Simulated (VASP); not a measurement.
Wanted: the native input for a VASP 6.6.1 run.

| Quantity | Value |
| --- | --- |
| Task | single point |
| Functional | PBE |
| Potentials or basis | VASP PAW PBE potentials, release 64 (Sn_d) |
| Cutoff | 520 eV |
| k mesh | 6 × 6 × 6 |
| Occupations | fermi-dirac, width 0.02 eV |
| Spin | no spin polarisation |
| Dipole correction | no |
| Further INCAR settings | ALGO = Normal; EDIFF = 1e-06; NBANDS = 21 |

The structure of Sn lies in POSCAR:

```
Sn
1.0
    0.0000000000      3.1813277421      3.2844597792
    3.1813277421      0.0000000000      3.2844597792
    3.1813277421      3.1813277421      0.0000000000
Sn
2
Direct
    0.0000000000      0.0000000000      0.0000000000
    0.2500000000      0.2500000000      0.2500000000
```

This cell differs from its parent crystal: biaxial xy strain -3.1%.

The input as run:

INCAR

```
PREC = Accurate
ENCUT = 520
EDIFF = 1E-6
ISMEAR = -1
SIGMA = 0.02
LREAL = F
LASPH = T
NELM = 80
ALGO = Normal
ISIF = 2
LWAVE = F
LCHARG = T
GGA = PE
LELF = T
LVHAR = T
NBANDS = 21
```

KPOINTS

```
regular mesh
0
Gamma
  6 6 6
```

Potentials or basis: VASP PAW PBE potentials, release 64 (Sn_d).

The run is started by

```console
$ cat potpaw_PBE.64/Sn_d/POTCAR > POTCAR
$ mpirun -np 1 vasp_std > vasp.out
```

It gave:

- Pressure: 4.7 GPa
- Band gap on the k mesh: zero (bands 14 and 15 overlap by 0.13 eV)

Caveat: the cell differs from its parent crystal (biaxial xy strain -3.1%); the cell stands under pressure; spin-orbit coupling is left out, which moves the levels of the heavy elements.

Run time: 33 s on 1 thread of Intel(R) Xeon(R) Platinum 8259CL CPU @ 2.50GHz (Skylake/Cascade Lake), with other jobs on the host, peak memory 0.21 GiB.
